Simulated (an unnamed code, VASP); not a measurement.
BAs: VASP beside the unnamed code

```
B As
1.0
     3.10494    0.00000    0.00000
    -1.55247    2.68895    0.00000
     0.00000    0.00000    4.84515
B As
1 1
Cartesian
  0.0000 0.0000 0.0000
  0.0000 1.7926 2.4226
```

Change from the starting cell: species swapped into the LuZr type (P-6m2, No. 187).

Alike in both runs: task relaxation of cell and atoms; functional PBE; k mesh 7 × 7 × 4; occupations gaussian, width 0.2 eV; no spin polarisation.

|  | VASP | unnamed code |
| --- | --- | --- |
| version | VASP 6.6.1 | unnamed code |
| potentials or method | VASP PAW PBE potentials, release 64 (B, As), cutoff 500 eV | scalar-relativistic, plane waves, PAW |
| valence electrons in the cell | 8 | 18 |

```tsv
	VASP	unnamed code	unnamed code less VASP
gap on the k mesh at the Fermi level, each at its own relaxed structure (eV)	none	none	-
relaxed volume (Å³/atom)	12.78	12.79	+0.014
relaxed cell length with the largest relative difference (Å)	2.845	2.839	-0.0060
```

A gap of «none» marks a metal or a gap that the smearing closes. VASP's potentials hold 8 valence electrons a cell and the unnamed code's 18, so a difference there can come from the potentials and not from the codes.

Noted on VASP's run: the volume moved by over 15 %.

How long it took:

- unnamed code: 11 s of wall time on 1 thread of an AMD EPYC 9R45 (Zen 5), started by `dft run input.yaml --threads 1 --pin off --max-ram 2560MiB --backend cpu --events-out ev --progress --plain --runs-dir out`.

Each time is that of a single run on a host shared with other jobs, which can slow it. The unnamed code's time covers its whole relaxation, of 15 steps. The unnamed code was a development build.
